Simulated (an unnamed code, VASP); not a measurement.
One calculation of Al3H, two programs

INCAR

```
PREC = Accurate ; ENCUT = 600
EDIFF = 1E-7 ; ISMEAR = 0
SIGMA = 0.1 ; LREAL = F
LASPH = T ; NELM = 100
ALGO = Normal ; ISIF = 3
LWAVE = F ; LCHARG = F
GGA = PE ; IBRION = 2
NSW = 100 ; EDIFFG = -0.01
```

Contents of KPOINTS:

```
regular mesh
0
Gamma
  12 12 12
```

Contents of POSCAR:

```
Al3H
1.0
    3.8965746699      0.0000000000      0.0000000000
    0.0000000000      3.8965746699      0.0000000000
    0.0000000000      0.0000000000      3.8965746699
Al H
3 1
Direct
    0.0000000000      0.5000000000      0.5000000000
    0.5000000000      0.0000000000      0.5000000000
    0.5000000000      0.5000000000      0.0000000000
    0.0000000000      0.0000000000      0.0000000000
```

Input for the unnamed code:

```yaml
crystal:
  lattice:
    - [3.8965746699, 0.0, 0.0]
    - [0.0, 3.8965746699, 0.0]
    - [0.0, 0.0, 3.8965746699]
  atoms:
    - { symbol: Al, position: [0.0, 0.5, 0.5] }
    - { symbol: Al, position: [0.5, 0.0, 0.5] }
    - { symbol: Al, position: [0.5, 0.5, 0.0] }
    - { symbol: H, position: [0.0, 0.0, 0.0] }
basis:
  ecutwfc: 420
kpoints:
  mp_grid: { grid: [12, 12, 12] }
hamiltonian:
  xc: pbe
scf:
  occupations: { method: gaussian, width: 0.1 }
output:
  forces: true
  stress: true
  eigenvalues: true
relax:
  adjacent_minimum: "off"
  f_tol: 0.01
  max_steps: 80
  cell: { stress_tol: 0.05 }
```

Alike in both runs: task relaxation of cell and atoms; functional PBE; k mesh 12 × 12 × 12; occupations gaussian, width 0.1 eV; no spin polarisation.

```csv
,VASP,unnamed code
version,VASP 6.6.1,unnamed code
potentials or method,"VASP PAW PBE potentials, release 64 (Al, H)","scalar-relativistic, plane waves, PAW"
plane-wave cutoff (eV),600,420
valence electrons in the cell,10,10
```

|  | VASP | unnamed code | unnamed code less VASP |
| --- | --- | --- | --- |
| gap on the k mesh at the Fermi level, each at its own relaxed structure (eV) | none | none | - |
| relaxed volume (Å³/atom) | 14.83 | 14.84 | +0.012 |
| relaxed length of the cell vector where the two differ most in proportion (Å) | 3.900 | 3.901 | +0.0011 |

A gap of «none» marks a metal or a gap that the smearing closes.

Run times:

|  | unnamed code | VASP |
| --- | --- | --- |
| wall time | 7.2 s | not given |
| run on | 1 thread | 1 core |
| processor | AMD EPYC 7B13 (Zen 3) | Intel Xeon Platinum 8559C (Emerald Rapids) |
| launch command | `dft run input.yaml --threads 1 --pin off --max-ram 2560MiB --backend cpu --events-out ev --progress --plain --runs-dir out` | `mpirun -np 1 vasp_std > vasp.out` |

Each run was timed once on a shared host, so it is rough. The unnamed code's time covers its whole relaxation, of 3 steps. The unnamed code was a development build. These times show the scale of the cost.
